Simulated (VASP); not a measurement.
Wanted: the native input for a VASP 6.6.1 run.

```
Task                   : single point
Functional             : r2SCAN
Potentials or basis    : VASP PAW PBE potentials, release 64 (Ca_sv, O_h)
Cutoff                 : 1480 eV
k mesh                 : 10 × 10 × 10
Occupations            : gaussian, width 0.01 eV
Spin                   : no spin polarisation
Dipole correction      : no
Further INCAR settings : ALGO = Normal; EDIFF = 1e-06; NBANDS = 15
```

The system is CaO.

```
CELL_PARAMETERS angstrom
0.00000 2.39755 2.39755
2.39755 0.00000 2.39755
2.39755 2.39755 0.00000
ATOMIC_POSITIONS crystal
Ca 0.00000 0.00000 0.00000
O 0.50000 0.50000 0.50000
```

One way to write it, as run:

POSCAR

```
CaO
1.0
    0.0000000000      2.3975473909      2.3975473909
    2.3975473909      0.0000000000      2.3975473909
    2.3975473909      2.3975473909      0.0000000000
Ca O
1 1
Direct
    0.0000000000      0.0000000000      0.0000000000
    0.5000000000      0.5000000000      0.5000000000
```

INCAR.step1

```
SYSTEM = CaO
ALGO = Normal ; EDIFF = 1E-5
ENCUT = 1480 ; GGA = PE
GGA_COMPAT = .False. ; ISMEAR = 0
LASPH = .True. ; LCHARG = .False.
LREAL = .False. ; LWAVE = .True.
NBANDS = 15 ; NELM = 120
PREC = Accurate ; SIGMA = 0.01
```

INCAR.step2

```
SYSTEM = CaO
ALGO = Normal ; EDIFF = 1E-6
ENCUT = 1480 ; GGA_COMPAT = .False.
ISIF = 2 ; ISMEAR = 0
ISTART = 1 ; LASPH = .True.
LCHARG = .False. ; LMIXTAU = .True.
LREAL = .False. ; LWAVE = .False.
METAGGA = R2SCAN ; NBANDS = 15
NELM = 120 ; PREC = Accurate
SIGMA = 0.01
```

KPOINTS

```
k-points
0
Gamma
  10 10 10
  0 0 0
```

Potentials or basis: VASP PAW PBE potentials, release 64 (Ca_sv, O_h).

The run is started by

```console
$ cat potpaw_PBE.64/Ca_sv/POTCAR potpaw_PBE.64/O_h/POTCAR > POTCAR
$ cp INCAR.step1 INCAR
$ mpirun -np 1 vasp_std > vasp.out
$ cp INCAR.step2 INCAR
$ mpirun -np 1 vasp_std > vasp.out
```

Results of the run:

The pressure is 1.0 GPa and the band gap on the k mesh is 4.19 eV (least direct gap 4.56 eV).

Caveat: the PAW data sets were made with another functional, which shifts forces and pressure a little.

Wall time 7.4 min on 1 thread of Intel(R) Xeon(R) Platinum 8375C CPU @ 2.90GHz (Ice Lake), on a shared host, peak memory 0.44 GiB.
